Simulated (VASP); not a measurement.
Here is a VASP 6.6.1 calculation.

The input INCAR:

```
PREC = Accurate
ENCUT = 520
EDIFF = 1E-7
ISMEAR = 0
SIGMA = 0.1
LREAL = F
LASPH = T
NELM = 80
ALGO = Normal
ISIF = 2
LWAVE = F
LCHARG = T
GGA = PE
LELF = T
LVHAR = T
NBANDS = 45
```

KPOINTS

```
regular mesh
0
Gamma
  12 12 4
```

File POSCAR:

```
BaNbSe2
1.0
    4.0447825663      0.0000000000      0.0000000000
   -2.0223912832      3.5028844552      0.0000000000
    0.0000000000      0.0000000000     14.1673775382
Ba Nb Se
2 2 4
Direct
    0.3333333333      0.6666666667      0.7500000000
    0.6666666667      0.3333333333      0.2500000000
    0.0000000000      0.0000000000      0.5000000000
    0.0000000000      0.0000000000      0.0000000000
    0.3333333333      0.6666666667      0.4014107840
    0.6666666667      0.3333333333      0.9014107840
    0.6666666667      0.3333333333      0.5985892160
    0.3333333333      0.6666666667      0.0985892160
```

Potentials or basis: VASP PAW PBE potentials, release 64 (Ba_sv, Nb_sv, Se).

Command:

```sh
$ cat potpaw_PBE.64/Ba_sv/POTCAR potpaw_PBE.64/Nb_sv/POTCAR potpaw_PBE.64/Se/POTCAR > POTCAR
$ mpirun -np 1 vasp_std > vasp.out
```

Task: What does it give for the band gap on the k mesh?

Result: Zero (bands 35 and 36 overlap by 0.95 eV).

Task: Predict the largest force.

Result: 0.116 eV/Å.

Task: Predict the pressure.

Result: 0.7 GPa.

Stress tensor (GPa, compression positive):
```
0.59 0.00 0.00
0.00 0.59 0.00
0.00 0.00 0.84
```

Caveat: spin-orbit coupling is left out, which moves the levels of the heavy elements.

Timing: the PBE single point behind this (8 atoms in its input) took 13 min (wall time) on one MPI rank of Intel Xeon 8481C. The host was shared, so the time is rough.
